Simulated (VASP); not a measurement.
Crystal: Cr3Co.

```
Cr Co
1.0
     3.53506    0.00000    0.00000
     0.00000    3.53506    0.00000
     0.00000    0.00000    3.53506
Cr Co
3 1
Direct
  0.00000 0.50000 0.50000
  0.50000 0.00000 0.50000
  0.50000 0.50000 0.00000
  0.00000 0.00000 0.00000
```

```yaml
Program: VASP 6.6.1
Task: relaxation of cell and atoms
Functional: PBE
Potentials_or_basis: VASP PAW PBE potentials, release 64 (Cr_pv, Co)
Cutoff: 600 eV
k_mesh: 6 × 6 × 6
Occupations: gaussian, width 0.1 eV
Spin: no spin polarisation
```

At the start: pressure 6.2 GPa; volume 11.04 Å³/atom.

Problem. How do energy, volume and symmetry change on relaxing?

Solution. Over 3 steps the energy falls by 4.9 meV/atom and the volume is 11.31 Å³/atom (+2.4 %); space group Pm-3m (No. 221, to 0.05 Å).

Step by step:
| step | energy change (eV) | largest force (eV/Å) | pressure (GPa) | volume (Å³) |
| --- | --- | --- | --- | --- |
| 1 | 0.0000 | 0.0000 | 6.25 | 44.18 |
| 2 | 0.0304 | 0.0000 | -8.77 | 46.99 |
| 3 | -0.0197 | 0.0000 | -0.04 | 45.23 |

Final structure:
```yaml
crystal:
  lattice:
    - [3.56301, 0.00000, 0.00000]
    - [0.00000, 3.56301, 0.00000]
    - [0.00000, 0.00000, 3.56301]
  atoms:
    - { symbol: Cr, position: [0.00000, 0.50000, 0.50000] }
    - { symbol: Cr, position: [0.50000, 0.00000, 0.50000] }
    - { symbol: Cr, position: [0.50000, 0.50000, 0.00000] }
    - { symbol: Co, position: [0.00000, 0.00000, 0.00000] }
```

Caveat: the run has no spin polarisation.

The PBE cell relaxation behind this (4 atoms in its input) needed 69 s of wall time on one MPI rank of AMD EPYC 9R45 (Zen 5). Command: `mpirun -np 1 vasp_std > vasp.out`. The host was shared with other jobs.
